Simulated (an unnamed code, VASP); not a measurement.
## Two plane-wave programs on BN

```
CELL_PARAMETERS angstrom
2.45700 0.00000 0.00000
-1.22850 2.12782 0.00000
0.00000 0.00000 28.00000
ATOMIC_POSITIONS crystal
B 0.33333 0.66667 0.51530
N 0.66667 0.33333 0.48470
```

Alike in both runs: task single point; functional r2SCAN; k mesh 12 × 12 × 1; occupations gaussian, width 0.02 eV; no spin polarisation.

|  | VASP | unnamed code |
| --- | --- | --- |
| version | VASP 6.6.1 | unnamed code |
| potentials or method | VASP PAW PBE potentials, release 64 (B, N), cutoff 580 eV | scalar-relativistic, plane waves, PAW |
| valence electrons in the cell | 8 | 8 |

VASP gave:

| Property | Result |
| --- | --- |
| gap on the k mesh at the Fermi level (eV) | none |
| rms of the force components (eV/Å) | 5.334 |
| work function, face that differs most (eV) | 6.93 |

Q: Which values does the unnamed code return?

A: gap on the k mesh at the Fermi level (eV): none; rms of the force components (eV/Å): 5.356; work function, face that differs most (eV): 6.92.

VASP's potentials were made for PBE, not for r2SCAN. Atom by atom the forces differ by 0.022 eV/Å (rms over components). A gap of «none» marks a metal or a gap that the smearing closes. The functional is the same, so the differences come from potentials, cutoffs and numerics.

How long it took:

|  | VASP | unnamed code |
| --- | --- | --- |
| wall time | not given | 2.5 s |
| run on | 1 core | 4 threads |
| processor | AMD EPYC 9R45 (Zen 5) | Arm Neoverse V1 |
| launch command | `mpirun -np 1 vasp_std > vasp.out` | `dft run input.yaml --threads 4 --pin off --max-ram 12288MiB --backend cpu --events-out ev --progress --plain --runs-dir out` |

Each run was timed once on a host shared with other jobs, which can slow it. A time includes anything else that the run computed. The unnamed code was a development build. These times show the scale of the cost.
